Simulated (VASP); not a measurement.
# Pt8Se15 (a cell with a defect) in VASP: single point with PBE

Aim: the single point of Pt8Se15 (a cell with a defect) with PBE.

Program: VASP 6.6.1. These are calculated values, not measurements. Logs are shortened: lines on timing, memory, paths and dates and some standing lists are left out, and cuts for length are marked.

### 1 The cell of the first run

The cell holds a defect, 23 atoms: a = 7.530 Å, b = 7.530 Å, c = 10.163 Å, α = 90.00°, β = 90.00°, γ = 120.00°.

### 2 Single point, PBE

INCAR

```
PREC = Accurate
ENCUT = 520
EDIFF = 1E-6
ISMEAR = 1
SIGMA = 0.15
LREAL = Auto
LASPH = True
NELM = 60
ALGO = Normal
ISIF = 2
LWAVE = False
LCHARG = False
GGA = PE
NBANDS = 102
```

KPOINTS

```
regular mesh
0
Gamma
  2 2 2
```

POSCAR

```
Pt8Se15
1.0
    7.5301619300     -0.0000000400      0.0000000000
   -3.7650800000      6.5213120800      0.0000000000
    0.0000000000      0.0000000000     10.1632320000
Se Pt
15 8
Direct
    0.1639681953      0.3275678238      0.1150244332
    0.3362643704      0.1795744475      0.3833081839
    0.3323553327      0.1509156442      0.8703423281
    0.1657320358      0.8210168354      0.1167765333
    0.3365155356      0.6726652489      0.3861901411
    0.1681916981      0.8446916723      0.6307966796
    0.2698103504      0.5392381115      0.8037346781
    0.6831560039      0.3659487536      0.1334889334
    0.8436749632      0.1795723038      0.3833064128
    0.6719198818      0.3434719884      0.6357969591
    0.8189299571      0.1509190207      0.8703435088
    0.6556517341      0.8210151516      0.1167751558
    0.8242066547      0.6480551737      0.3671297674
    0.6768675532      0.8446947423      0.6307983523
    0.8301479378      0.6599257911      0.8647295467
   -0.0053971776     -0.0111624776     -0.0054460038
    0.0028759569      0.0053861860      0.4988497753
   -0.0030904979      0.4884929537     -0.0146165118
    0.0051685519      0.5108074816      0.5074764602
    0.4996310743     -0.0011054493      0.0028302020
    0.5059775977      0.0115889286      0.5072655037
    0.4919513037      0.4884908099     -0.0146182828
    0.5060030537      0.5108082514      0.5074803960
```

Potentials or basis: VASP PAW PBE potentials, release 64 (Se, Pt).

Run with:

```
$ cat potpaw_PBE.64/Se/POTCAR potpaw_PBE.64/Pt/POTCAR > POTCAR
$ mpirun -np 1 vasp_std > vasp.out
```

OUTCAR:

```text
PREC = Accurate
   ENCUT = 520
   EDIFF = 1E-6
   ISMEAR = 1
   LREAL = Auto
   LASPH = True
   NELM = 60
   ISIF = 2
   GGA = PE

 ion  position               nearest neighbor table
   1  0.164  0.328  0.115-  18 2.51  22 2.51  16 2.53
   2  0.336  0.180  0.383-  17 2.47  23 2.50  21 2.54
   3  0.332  0.151  0.870-  20 2.48  22 2.49  16 2.54
   4  0.166  0.821  0.117-  20 2.47  16 2.54  18 2.55
   5  0.337  0.673  0.386-  19 2.49  23 2.49  21 2.53
   6  0.168  0.845  0.631-  19 2.51  17 2.51  21 2.54
   7  0.270  0.539  0.804-  22 2.64  18 2.64
   8  0.683  0.366  0.133-  22 2.55  18 2.55  20 2.74
   9  0.844  0.180  0.383-  17 2.47  19 2.50  21 2.54
  10  0.672  0.343  0.636-  21 2.53  19 2.53  23 2.53
  11  0.819  0.151  0.870-  20 2.48  18 2.49  16 2.54
  12  0.656  0.821  0.117-  20 2.47  16 2.54  22 2.55
  13  0.824  0.648  0.367-  23 2.52  19 2.52  17 2.69
  14  0.677  0.845  0.631-  23 2.51  17 2.51  21 2.54
  15  0.830  0.660  0.865-  16 2.52  18 2.52  22 2.52
  16  0.995  0.989  0.995-  15 2.52   1 2.53   4 2.54  12 2.54   3 2.54  11 2.54
  17  0.003  0.005  0.499-   2 2.47   9 2.47  14 2.51   6 2.51  13 2.69
  18  0.997  0.488  0.985-  11 2.49   1 2.51  15 2.52   4 2.55   8 2.55   7 2.64
  19  0.005  0.511  0.507-   5 2.49   9 2.50   6 2.51  13 2.52  10 2.53
  20  0.500  0.999  0.003-  12 2.47   4 2.47   3 2.48  11 2.48   8 2.74
  21  0.506  0.012  0.507-  10 2.53   5 2.53  14 2.54   6 2.54   2 2.54   9 2.54
  22  0.492  0.488  0.985-   3 2.49   1 2.51  15 2.52  12 2.55   8 2.55   7 2.64
  23  0.506  0.511  0.507-   5 2.49   2 2.50  14 2.51  13 2.52  10 2.53

  LATTYP: Found a hexagonal cell.
 ALAT       =     7.5301619300
 C/A-ratio  =     1.3496697806

  Lattice vectors:

 A1 = (   7.5301619300,  -0.0000000400,   0.0000000000)
 A2 = (  -3.7650800000,   6.5213120800,   0.0000000000)
 A3 = (   0.0000000000,   0.0000000000,  10.1632320000)

Analysis of symmetry for initial positions (statically):
=====================================================================
 Subroutine PRICEL returns:
 Original cell was already a primitive cell.

 Routine SETGRP: Setting up the symmetry group for a
 hexagonal supercell.

 Subroutine GETGRP returns: Found  1 space group operations
 (whereof  1 operations were pure point group operations)
 out of a pool of 24 trial point group operations.

The static configuration has the point symmetry C_1 .

Analysis of symmetry for dynamics (positions and initial velocities):
=====================================================================
 Subroutine PRICEL returns:
 Original cell was already a primitive cell.

 Routine SETGRP: Setting up the symmetry group for a
 hexagonal supercell.

 Subroutine GETGRP returns: Found  1 space group operations
 (whereof  1 operations were pure point group operations)
 out of a pool of 24 trial point group operations.

The dynamic configuration has the point symmetry C_1 .

 Subroutine INISYM returns: Found  1 space group operations
 (whereof  1 operations are pure point group operations),
 and found     1 'primitive' translations

----------------------------------------------------------------------------------------

                                     Primitive cell

  volume of cell :     499.0811

  direct lattice vectors                    reciprocal lattice vectors
     7.530161930 -0.000000040  0.000000000     0.132799269  0.076671668  0.000000000
    -3.765080000  6.521312080  0.000000000     0.000000001  0.153343375  0.000000000
     0.000000000  0.000000000 10.163232000     0.000000000  0.000000000  0.098393897

  length of vectors
     7.530161930  7.530161927 10.163232000     0.153343375  0.153343375  0.098393897

  position of ions in fractional coordinates (direct lattice)
     0.163968195  0.327567824  0.115024433
     0.336264370  0.179574448  0.383308184
     0.332355333  0.150915644  0.870342328
     0.165732036  0.821016835  0.116776533
     0.336515536  0.672665249  0.386190141
     0.168191698  0.844691672  0.630796680
[... 15 lines left out ...]
     0.491951304  0.488490810  0.985381717
     0.506003054  0.510808251  0.507480396

  ion indices of the primitive-cell ions
   primitive index   ion index
                 1           1
                 2           2
                 3           3
                 4           4
                 5           5
                 6           6
[... 15 lines left out ...]
                22          22
                23          23

----------------------------------------------------------------------------------------

 KPOINTS: regular mesh

Automatic generation of k-mesh.
 Grid dimensions read from file:
 generate k-points for:    2    2    2

 Generating k-lattice:

  Cartesian coordinates                     Fractional coordinates (reciprocal lattice)
     0.066399635  0.038335834  0.000000000     0.500000000  0.000000000  0.000000000
     0.000000000  0.076671687  0.000000000     0.000000000  0.500000000  0.000000000
     0.000000000  0.000000000  0.049196948     0.000000000  0.000000000  0.500000000

  Length of vectors
     0.076671687  0.076671687  0.049196948

  Shift w.r.t. Gamma in fractional coordinates (k-lattice)
     0.000000000  0.000000000  0.000000000

 Subroutine IBZKPT returns following result:
 ===========================================

 Found      8 irreducible k-points:

 Following reciprocal coordinates:
            Coordinates               Weight
  0.000000  0.000000  0.000000      1.000000
  0.500000  0.000000  0.000000      1.000000
 -0.000000  0.500000  0.000000      1.000000
  0.500000  0.500000  0.000000      1.000000
  0.000000  0.000000  0.500000      1.000000
  0.500000  0.000000  0.500000      1.000000
 -0.000000  0.500000  0.500000      1.000000
  0.500000  0.500000  0.500000      1.000000
   k-points           NKPTS =      8   k-points in BZ     NKDIM =      8   number of bands    NBANDS=    102
   number of dos      NEDOS =    301   number of ions     NIONS =     23
   total plane-waves  NPLWV = 250880
   dimension x,y,z NGX =    56 NGY =   56 NGZ =   80
   dimension x,y,z NGXF=   112 NGYF=  112 NGZF=  160
   ions per type =              15   8
   NGX,Y,Z   is equivalent  to a cutoff of  12.36, 12.36, 13.09 a.u.
   NGXF,Y,Z  is equivalent  to a cutoff of  24.73, 24.73, 26.17 a.u.
 SYSTEM =  unknown system
   PREC   = accura    normal or accurate (medium, high low for compatibility)
   ISTART =      0    job   : 0-new  1-cont  2-samecut
   ICHARG =      2    charge: 1-file 2-atom 10-const
   ISPIN  =      1    spin polarized calculation?
   LNONCOLLINEAR =      F non collinear calculations
   LSORBIT =      F    spin-orbit coupling
   LASPH  =      T    aspherical Exc in radial PAW
   ENCUT  =  520.0 eV  38.22 Ry    6.18 a.u.  14.00 14.00 18.90*2*pi/ulx,y,z
   NELM   =     60;   NELMIN=  2; NELMDL= -5     # of ELM steps
   EDIFF  = 0.1E-05   stopping-criterion for ELM
   LREAL  =      T    real-space projection
   EDIFFG = 0.1E-04   stopping-criterion for IOM
   NSW    =      0    number of steps for IOM
   IBRION =     -1    ionic relax: 0-MD 1-quasi-New 2-CG
   NFREE  =      0    steps in history (QN), initial steepest desc. (CG)
   ISIF   =      2    stress and relaxation
   ISYM   =      2    0-nonsym 1-usesym 2-fastsym
   POTIM  = 0.5000    time-step for ionic-motion
   TEBEG  =    0.0;   TEEND  =   0.0 temperature during run
   PSTRESS=    0.0 pullay stress
   NELECT =     170.0000    total number of electrons
   NUPDOWN=      -1.0000    fix difference up-down
   EMIN   =  10.00;   EMAX   =-10.00  energy-range for DOS
   EFERMI =   0.00;   METHOD = LEGACY
   ISMEAR =     1;   SIGMA  =   0.15  broadening in eV -4-tet -1-fermi 0-gaus
   EFERMI_NEDOS =   21; number of points for ismear=-14 and -15
   IALGO  =     38    algorithm
   IMIX   =      4    mixing-type and parameters
     AMIX     =   0.40;   BMIX     =  1.00
     AMIX_MAG =   1.60;   BMIX_MAG =  1.00
  volume/ion in A,a.u.               =      21.70       146.43
  Fermi-wavevector in a.u.,A,eV,Ry     =   1.143319  2.160560 17.785241  1.307178
  Thomas-Fermi vector in A             =   2.280014
   LORBIT       =      0    0 simple, 1 ext, 2 COOP (PROOUT), +10 PAW based schemes
   GGA     = PE    functional components
   LHFCALC =     F    Hartree Fock is set to
   AEXX    =    0.0000 exact exchange contribution
   IVDW    =     0    specifies the selected vdW correction
   LEPSILON=     F    determine dielectric tensor
   LRPA    =     F    only Hartree local field effects (RPA)
 non-spin polarized calculation
 Methfessel and Paxton  Order N= 1 SIGMA  =   0.15
  energy-cutoff  :      520.00
  volume of cell :      499.08
 maximum number of plane-waves:     13456
   NGX = 29   NGY = 29   NGZ = 37

 number of electron     170.0000003 magnetization

 Free energy of the ion-electron system (eV)
  ---------------------------------------------------
  ext. energy  EPLUGINS =         0.00000000
  ---------------------------------------------------
  free energy    TOTEN  =      -107.97019516 eV

  energy without entropy =     -107.97183956  energy(sigma->0) =     -107.97074329

 E-fermi :   5.3809     XC(G=0): -10.3146

 val. band max:        5.3491148399   @ k =   0.5000   0.0000   0.5000
 cond. band min:       5.4682953169   @ k =   0.5000   0.0000   0.0000
 fundamental gap:      0.1191804770
 Fermi energy:         5.3808673712

 k-point     1 :       0.0000    0.0000    0.0000
  band No.  band energies     occupation
      1      -9.6487      2.00000
      2      -9.0274      2.00000
      3      -8.4811      2.00000
      4      -8.1582      2.00000
      5      -8.1513      2.00000
      6      -8.1212      2.00000
[... 89 lines left out ...]
     96       7.3281     -0.00000
     97       7.8268     -0.00000

 k-point     2 :       0.5000    0.0000    0.0000
  band No.  band energies     occupation
      1      -9.2173      2.00000
      2      -8.9357      2.00000
      3      -8.6052      2.00000
      4      -8.4804      2.00000
      5      -8.3168      2.00000
      6      -8.2184      2.00000
[... 589 lines left out ...]
     96       7.3103     -0.00000
     97       7.3126     -0.00000

 k-point     8 :       0.5000    0.5000    0.5000
  band No.  band energies     occupation
      1      -9.0696      2.00000
      2      -8.9751      2.00000
      3      -8.7774      2.00000
      4      -8.7121      2.00000
      5      -8.2757      2.00000
      6      -8.1515      2.00000
[... 89 lines left out ...]
     96       7.1808     -0.00000
     97       7.2451     -0.00000
 [bands above 97 left out]

------------------------ aborting loop because EDIFF is reached ----------------------------------------

  FORCE on cell =-STRESS in cart. coord.  units (eV):
  Direction    XX          YY          ZZ          XY          YZ          ZX
  --------------------------------------------------------------------------------------
  -------------------------------------------------------------------------------------
  Total       -0.6426968      4.1159699     -1.1169590     -0.0025405     -0.9594853      0.0018331
  in kB       -2.0632202     13.2133102     -3.5857225     -0.0081558     -3.0801920      0.0058848
  external PRESSURE =       2.5214558 kB  Pullay stress =       0.0000000 kB

 VOLUME and BASIS-vectors are now :
 -----------------------------------------------------------------------------
  energy-cutoff  :      520.00
  volume of cell :      499.08
      direct lattice vectors                 reciprocal lattice vectors
     7.530161930 -0.000000040  0.000000000     0.132799269  0.076671668  0.000000000
    -3.765080000  6.521312080  0.000000000     0.000000001  0.153343375  0.000000000
     0.000000000  0.000000000 10.163232000     0.000000000  0.000000000  0.098393897

 POSITION                                       TOTAL-FORCE (eV/Angst)
 -----------------------------------------------------------------------------------
      0.00139      2.13617      1.16902        -0.000445     -0.035934      0.034595
      1.85601      1.17106      3.89565         0.010130     -0.046354     -0.058884
      1.93448      0.98417      8.84549         0.007539     -0.013521     -0.049512
     -1.84321      5.35411      1.18683         0.016421      0.011952     -0.019874
      0.00138      4.38666      3.92494         0.000838     -0.040583     -0.093908
     -1.91382      5.50850      6.41093         0.023154     -0.087170     -0.008991
[... 15 lines left out ...]
      1.86527      3.18560     10.01466        -0.017539     -0.023036     -0.043937
      1.88705      3.33114      5.15764         0.015866     -0.043377     -0.188253
 -----------------------------------------------------------------------------------
    total drift:                               -0.006978     -0.007457     -0.007024

  FREE ENERGIE OF THE ION-ELECTRON SYSTEM (eV)
  ---------------------------------------------------
  free  energy   TOTEN  =      -107.9701951572 eV

  energy  without entropy=     -107.9718395621  energy(sigma->0) =     -107.97074329
```

Wall time 10 min (1 thread of AMD EPYC 7R13 (Zen 3), shared host); peak memory 0.64 GiB.

Results:

- Free energy: -107.9702 eV
- Pressure: 0.3 GPa
- Largest force: 1.143 eV/Å
- Band gap on the k mesh: zero (bands 85 and 86 overlap by 0.23 eV)

Forces on the atoms (eV/Å):
```
Se   0.000 -0.036  0.035
Se   0.010 -0.046 -0.059
Se   0.008 -0.014 -0.050
Se   0.016  0.012 -0.020
Se   0.001 -0.041 -0.094
Se   0.023 -0.087 -0.009
Se  -0.001  0.474  1.040
Se  -0.001 -0.004 -0.096
Se  -0.011 -0.046 -0.060
Se  -0.001 -0.006 -0.029
Se  -0.011 -0.014 -0.051
Se  -0.012  0.012 -0.017
Se  -0.001  0.112  0.013
Se  -0.021 -0.089 -0.010
Se   0.001 -0.026 -0.030
Pt  -0.002 -0.005 -0.013
Pt   0.000 -0.011  0.002
Pt   0.019 -0.023 -0.043
Pt  -0.015 -0.044 -0.188
Pt  -0.001 -0.005 -0.057
Pt   0.000 -0.046 -0.032
Pt  -0.018 -0.023 -0.044
Pt   0.016 -0.043 -0.188
```

Levels at points of the mesh, in eV from the Fermi level:
```csv
k point,band 81,band 82,band 83,band 84,band 85,band 86,band 87,band 88,band 89,band 90
"(0.00, 0.00, 0.00)",-1.05,-0.71,-0.68,-0.35,0.12,0.37,0.42,0.94,1.10,1.18
"(0.50, 0.00, 0.00)",-0.80,-0.73,-0.65,-0.49,-0.28,-0.09,0.09,0.61,0.66,0.99
"(0.00, 0.50, 0.00)",-0.86,-0.77,-0.55,-0.42,-0.37,-0.07,0.34,0.74,0.76,0.80
"(0.50, 0.50, 0.00)",-0.80,-0.73,-0.65,-0.49,-0.28,-0.09,0.09,0.61,0.66,0.99
"(0.00, 0.00, 0.50)",-1.23,-0.88,-0.82,-0.33,0.14,0.17,0.29,0.83,1.41,1.53
"(0.50, 0.00, 0.50)",-0.99,-0.87,-0.63,-0.43,-0.03,0.19,0.26,0.50,0.67,0.91
"(0.00, 0.50, 0.50)",-0.97,-0.75,-0.75,-0.48,-0.09,0.14,0.30,0.45,0.59,0.91
"(0.50, 0.50, 0.50)",-0.99,-0.87,-0.63,-0.43,-0.03,0.19,0.26,0.50,0.67,0.91
```

Caveat: the k points lie up to 0.48 Å⁻¹ apart; spin-orbit coupling is left out, which moves the levels of the heavy elements.

The gap in the log of VASP goes by the Fermi energy; the results here count the filled bands.